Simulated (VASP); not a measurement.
# SnSe2 (R3m) in VASP: notebook

SnSe2 is run at these levels: HSE06, r2SCAN; tasks: single point.

Everything below comes from runs of VASP 6.6.1. Logs are shortened: lines on timing, memory, paths and dates and some standing lists are left out, and cuts for length are marked.

### 1 The cell of the first run

The structure is trigonal, space group R3m (No. 160). The conventional cell has a = 3.790 Å, b = 3.790 Å, c = 18.081 Å, α = 90.00°, β = 90.00°, γ = 120.00°. Within 3.8 Å of Sn (site symmetry 3m) lie 6 Se at 2.77 to 2.78 Å and 6 Sn at 3.79 Å. Se (site symmetry 3m) has 3 Sn at 2.78 Å and 10 Se at 3.41 to 3.79 Å within 3.8 Å. Se (site symmetry 3m) has 3 Sn at 2.77 Å and 10 Se at 3.41 to 3.79 Å within 3.8 Å.

### 2 Single point, HSE06

Contents of POSCAR:

```
SnSe2
1.0
    1.8950115899      1.0940854516      6.0269125514
   -1.8950115899      1.0940854516      6.0269125514
    0.0000000000     -2.1881709031      6.0269125514
Sn Se
1 2
Direct
   -0.0002292499     -0.0002292499     -0.0002292499
    0.4278746926      0.4278746926      0.4278746926
    0.2390212240      0.2390212240      0.2390212240
```

Contents of INCAR.step1:

```
SYSTEM = SnSe2
PREC = Accurate
ENCUT = 520
EDIFF = 1E-5
ISMEAR = -1
SIGMA = 0.02
LREAL = .False.
LASPH = .True.
NELM = 100
ALGO = Normal
ISIF = 2
LWAVE = .True.
LCHARG = .False.
NBANDS = 20
GGA = PE
KPAR = 4
```

Contents of INCAR.step2:

```
SYSTEM = SnSe2
PREC = Accurate
ENCUT = 520
EDIFF = 1E-7
ISMEAR = -1
SIGMA = 0.02
LREAL = .False.
LASPH = .True.
NELM = 100
ALGO = Normal
ISIF = 2
LWAVE = .False.
LCHARG = .False.
GGA = PE
LHFCALC = .True.
HFSCREEN = 0.2079
PRECFOCK = Normal
NBANDS = 20
ISTART = 1
KPAR = 4
```

Contents of KPOINTS:

```
Automatic mesh
0
Gamma
  6 6 6
  0 0 0
```

Potentials or basis: VASP PAW PBE potentials, release 64 (Sn_d, Se).

Started as:

```sh
cat potpaw_PBE.64/Sn_d/POTCAR potpaw_PBE.64/Se/POTCAR > POTCAR
cp INCAR.step1 INCAR
mpirun -np 4 vasp_std > vasp.out
cp INCAR.step2 INCAR
mpirun -np 4 vasp_std > vasp.out
```

OUTCAR:

```text
SYSTEM = SnSe2
   PREC = Accurate
   ENCUT = 520
   EDIFF = 1E-7
   ISMEAR = -1
   LREAL = .False.
   LASPH = .True.
   NELM = 100
   ISIF = 2
   GGA = PE
   LHFCALC = .True.
   HFSCREEN = 0.2079
   PRECFOCK = Normal
   ISTART = 1

 ion  position               nearest neighbor table
   1  1.000  1.000  1.000-   3 2.77   3 2.77   3 2.77   2 2.78   2 2.78   2 2.78
   2  0.428  0.428  0.428-   1 2.78   1 2.78   1 2.78
   3  0.239  0.239  0.239-   1 2.77   1 2.77   1 2.77

  LATTYP: Found a trigonal (rhomboedric) cell.
 ALAT       =     6.4118458188
 COS(alpha) =     0.8253021359

  Lattice vectors:

 A1 = (   1.8950115899,   1.0940854516,   6.0269125514)
 A2 = (  -1.8950115899,   1.0940854516,   6.0269125514)
 A3 = (   0.0000000000,  -2.1881709031,   6.0269125514)

Analysis of symmetry for initial positions (statically):
=====================================================================
 Subroutine PRICEL returns:
 Original cell was already a primitive cell.

 Routine SETGRP: Setting up the symmetry group for a
 trigonal (rhombohedral) supercell.

 Subroutine GETGRP returns: Found  6 space group operations
 (whereof  6 operations were pure point group operations)
 out of a pool of 12 trial point group operations.

The static configuration has the point symmetry C_3v.

Analysis of symmetry for dynamics (positions and initial velocities):
=====================================================================
 Subroutine PRICEL returns:
 Original cell was already a primitive cell.

 Routine SETGRP: Setting up the symmetry group for a
 trigonal (rhombohedral) supercell.

 Subroutine GETGRP returns: Found  6 space group operations
 (whereof  6 operations were pure point group operations)
 out of a pool of 12 trial point group operations.

The dynamic configuration has the point symmetry C_3v.

 Subroutine INISYM returns: Found  6 space group operations
 (whereof  6 operations are pure point group operations),
 and found     1 'primitive' translations

----------------------------------------------------------------------------------------

                                     Primitive cell

  volume of cell :      74.9738

  direct lattice vectors                    reciprocal lattice vectors
     1.895011590  1.094085452  6.026912551     0.263850629  0.152334232  0.055307478
    -1.895011590  1.094085452  6.026912551    -0.263850629  0.152334232  0.055307478
     0.000000000 -2.188170903  6.026912551     0.000000000 -0.304668463  0.055307478

  length of vectors
     6.411845819  6.411845819  6.411845819     0.309647848  0.309647848  0.309647848

  position of ions in fractional coordinates (direct lattice)
     0.999770750  0.999770750  0.999770750
     0.427874693  0.427874693  0.427874693
     0.239021224  0.239021224  0.239021224

  ion indices of the primitive-cell ions
   primitive index   ion index
                 1           1
                 2           2
                 3           3

----------------------------------------------------------------------------------------

 KPOINTS: Automatic mesh

Automatic generation of k-mesh.
 Grid dimensions read from file:
 generate k-points for:    6    6    6

 Generating k-lattice:

  Cartesian coordinates                     Fractional coordinates (reciprocal lattice)
     0.043975105  0.025389039  0.009217913     0.166666667 -0.000000000 -0.000000000
    -0.043975105  0.025389039  0.009217913    -0.000000000  0.166666667 -0.000000000
     0.000000000 -0.050778077  0.009217913     0.000000000  0.000000000  0.166666667

  Length of vectors
     0.051607975  0.051607975  0.051607975

  Shift w.r.t. Gamma in fractional coordinates (k-lattice)
     0.000000000  0.000000000  0.000000000

 Subroutine IBZKPT returns following result:
 ===========================================

 Found     32 irreducible k-points:

 Following reciprocal coordinates:
            Coordinates               Weight
  0.000000  0.000000  0.000000      1.000000
  0.166667  0.000000  0.000000      6.000000
  0.333333  0.000000  0.000000      6.000000
  0.500000  0.000000  0.000000      3.000000
  0.166667  0.166667  0.000000      6.000000
  0.333333  0.166667  0.000000     12.000000
[... 16 lines left out ...]
  0.500000  0.500000  0.166667      6.000000
 -0.333333  0.500000  0.166667     12.000000
 [... further k-points ...]
   k-points           NKPTS =     32   k-points in BZ     NKDIM =    216   number of bands    NBANDS=     20
   number of dos      NEDOS =    301   number of ions     NIONS =      3
   total plane-waves  NPLWV = 110592
   dimension x,y,z NGX =    48 NGY =   48 NGZ =   48
   dimension x,y,z NGXF=    96 NGYF=   96 NGZF=   96
   ions per type =               1   2
   NGX,Y,Z   is equivalent  to a cutoff of  12.45, 12.45, 12.45 a.u.
   NGXF,Y,Z  is equivalent  to a cutoff of  24.89, 24.89, 24.89 a.u.
 SYSTEM =  SnSe2
   PREC   = accura    normal or accurate (medium, high low for compatibility)
   ISTART =      1    job   : 0-new  1-cont  2-samecut
   ICHARG =      0    charge: 1-file 2-atom 10-const
   ISPIN  =      1    spin polarized calculation?
   LNONCOLLINEAR =      F non collinear calculations
   LSORBIT =      F    spin-orbit coupling
   LASPH  =      T    aspherical Exc in radial PAW
   ENCUT  =  520.0 eV  38.22 Ry    6.18 a.u.  11.92 11.92 11.92*2*pi/ulx,y,z
   NELM   =    100;   NELMIN=  2; NELMDL=  0     # of ELM steps
   EDIFF  = 0.1E-06   stopping-criterion for ELM
   LREAL  =      F    real-space projection
   EDIFFG = 0.1E-05   stopping-criterion for IOM
   NSW    =      0    number of steps for IOM
   IBRION =     -1    ionic relax: 0-MD 1-quasi-New 2-CG
   NFREE  =      0    steps in history (QN), initial steepest desc. (CG)
   ISIF   =      2    stress and relaxation
   ISYM   =      3    0-nonsym 1-usesym 2-fastsym
   POTIM  = 0.5000    time-step for ionic-motion
   TEBEG  =    0.0;   TEEND  =   0.0 temperature during run
   PSTRESS=    0.0 pullay stress
   NELECT =      26.0000    total number of electrons
   NUPDOWN=      -1.0000    fix difference up-down
   EMIN   =  10.00;   EMAX   =-10.00  energy-range for DOS
   EFERMI =   0.00;   METHOD = LEGACY
   ISMEAR =    -1;   SIGMA  =   0.02  broadening in eV -4-tet -1-fermi 0-gaus
   EFERMI_NEDOS =   21; number of points for ismear=-14 and -15
   IALGO  =     38    algorithm
   IMIX   =      1    mixing-type and parameters
     AMIX     =   0.40;   BMIX     =  1.00
     AMIX_MAG =   1.60;   BMIX_MAG =  1.00
  volume/ion in A,a.u.               =      24.99       168.65
  Fermi-wavevector in a.u.,A,eV,Ry     =   1.150172  2.173510 17.999094  1.322896
  Thomas-Fermi vector in A             =   2.286838
   LORBIT       =      0    0 simple, 1 ext, 2 COOP (PROOUT), +10 PAW based schemes
   GGA     = PE    functional components
   LHFCALC =     T    Hartree Fock is set to
   PRECFOCK=normal    Normal, Fast or Accurate (Low or Medium for compatibility)
   ENCUT4O =  -1.0   cutoff for four orbital integrals eV
   NKREDX  =     1    reduce k-point grid by
   NKREDY  =     1    reduce k-point grid by
   NKREDZ  =     1    reduce k-point grid by
   AEXX    =    0.2500 exact exchange contribution
   HFSCREEN=    0.2079 screening length (either q_TF or 0.3 A-1)
   HFSCREENC=   0.2079 screening length for correlation (either q_TF or 0.3 A-1)
   ENCUTFOCK=  -1.0 apply spherical cutoff to Coloumb kernel
   IVDW    =     0    specifies the selected vdW correction
   LEPSILON=     F    determine dielectric tensor
   LRPA    =     F    only Hartree local field effects (RPA)
 non-spin polarized calculation
  energy-cutoff  :      520.00
  volume of cell :       74.97
 maximum number of plane-waves:      2033
  NGX = 36; NGY = 36; NGZ = 36

 number of electron      26.0000003 magnetization

 Free energy of the ion-electron system (eV)
  ---------------------------------------------------
  ext. energy  EPLUGINS =         0.00000000
  ---------------------------------------------------
  free energy    TOTEN  =       -13.64930191 eV

  energy without entropy =      -13.64789663  energy(sigma->0) =      -13.64859927

 E-fermi :   5.0257     XC(G=0):  -8.0972

 val. band max:        5.0203038911   @ k =  -0.3333   0.1667   0.1667
 cond. band min:       5.0459861049   @ k =  -0.1667   0.1667   0.0000
 fundamental gap:      0.0256822138
 Fermi energy:         5.0257077636

 k-point     1 :       0.0000    0.0000    0.0000
  band No.  band energies     occupation
      1     -19.3384      2.00000
      2     -19.3384      2.00000
      3     -19.2713      2.00000
      4     -19.2713      2.00000
      5     -19.2601      2.00000
      6     -11.0915      2.00000
[... 12 lines left out ...]
     19      14.0664      0.00000
     20      14.0674      0.00000

 k-point     2 :       0.1667    0.0000    0.0000
  band No.  band energies     occupation
      1     -19.3425      2.00000
      2     -19.3254      2.00000
      3     -19.2839      2.00000
      4     -19.2737      2.00000
      5     -19.2527      2.00000
      6     -10.7958      2.00000
[... 12 lines left out ...]
     19      13.2225      0.00000
     20      13.7360      0.00000

 k-point     3 :       0.3333    0.0000    0.0000
  band No.  band energies     occupation
      1     -19.3521      2.00000
      2     -19.3086      2.00000
      3     -19.2993      2.00000
      4     -19.2784      2.00000
      5     -19.2369      2.00000
      6     -10.0518      2.00000
[... 12 lines left out ...]
     19      13.7453      0.00000
     20      14.9609      0.00000

 k-point     4 :       0.5000    0.0000    0.0000
  band No.  band energies     occupation
      1     -19.3573      2.00000
      2     -19.3207      2.00000
      3     -19.2862      2.00000
      4     -19.2808      2.00000
      5     -19.2288      2.00000
      6      -9.5359      2.00000
[... 429 lines left out ...]
 k-point    23 :       0.5000    0.5000    0.1667
  band No.  band energies     occupation
      1     -19.3521      2.00000
      2     -19.3088      2.00000
      3     -19.2993      2.00000
      4     -19.2784      2.00000
      5     -19.2368      2.00000
      6      -9.7274      2.00000
[... 12 lines left out ...]
     19      13.4203      0.00000
     20      15.1319      0.00000

 k-point    24 :      -0.3333    0.5000    0.1667
  band No.  band energies     occupation
      1     -19.3452      2.00000
      2     -19.3161      2.00000
      3     -19.2970      2.00000
      4     -19.2856      2.00000
      5     -19.2302      2.00000
      6      -9.3027      2.00000
[... 12 lines left out ...]
     19      13.5395      0.00000
     20      14.8704      0.00000

 [... further k-points ...]

------------------------ aborting loop because EDIFF is reached ----------------------------------------

  FORCE on cell =-STRESS in cart. coord.  units (eV):
  Direction    XX          YY          ZZ          XY          YZ          ZX
  --------------------------------------------------------------------------------------
  -------------------------------------------------------------------------------------
  Total       -0.0954210     -0.0954210     -0.2639081      0.0000000     -0.0000000      0.0000000
  in kB       -2.0391314     -2.0391314     -5.6396755      0.0000000     -0.0000000      0.0000000
  external PRESSURE =      -3.2393127 kB  Pullay stress =       0.0000000 kB

 VOLUME and BASIS-vectors are now :
 -----------------------------------------------------------------------------
  energy-cutoff  :      520.00
  volume of cell :       74.97
      direct lattice vectors                 reciprocal lattice vectors
     1.895011590  1.094085452  6.026912551     0.263850629  0.152334232  0.055307478
    -1.895011590  1.094085452  6.026912551    -0.263850629  0.152334232  0.055307478
     0.000000000 -2.188170903  6.026912551     0.000000000 -0.304668463  0.055307478

 POSITION                                       TOTAL-FORCE (eV/Angst)
 -----------------------------------------------------------------------------------
      0.00000      0.00000     18.07659         0.000000      0.000000      0.014627
      0.00000      0.00000      7.73629         0.000000     -0.000000     -0.251715
      0.00000      0.00000      4.32168         0.000000      0.000000      0.237088
 -----------------------------------------------------------------------------------
    total drift:                               -0.000000     -0.000006      0.000315

  FREE ENERGIE OF THE ION-ELECTRON SYSTEM (eV)
  ---------------------------------------------------
  free  energy   TOTEN  =       -13.6493019083 eV

  energy  without entropy=      -13.6478966259  energy(sigma->0) =      -13.64859927
```

Run time: 2 h. Hardware: 4 MPI ranks of Intel Xeon Platinum 8488C (Sapphire Rapids), shared host; peak memory 0.46 GiB.

Results:

```
Free energy            : -13.6493 eV
Pressure               : -0.3 GPa
Largest force          : 0.252 eV/Å
Band gap on the k mesh : zero (bands 13 and 14 overlap by 0.22 eV)
```

Forces in eV/Å, atoms in the order of the input:
```
Sn   0.000  0.000  0.015
Se   0.000  0.000 -0.252
Se   0.000  0.000  0.237
```

Stress tensor (GPa, compression positive):
```
-0.20  0.00  0.00
 0.00 -0.20  0.00
 0.00  0.00 -0.56
```

Caveat: the PAW data sets were made with another functional, which shifts forces and pressure a little; spin-orbit coupling is left out, which moves the levels of the heavy elements.

[end of part 1 of 2]

The gap in the log of VASP goes by the Fermi energy; the results here count the filled bands.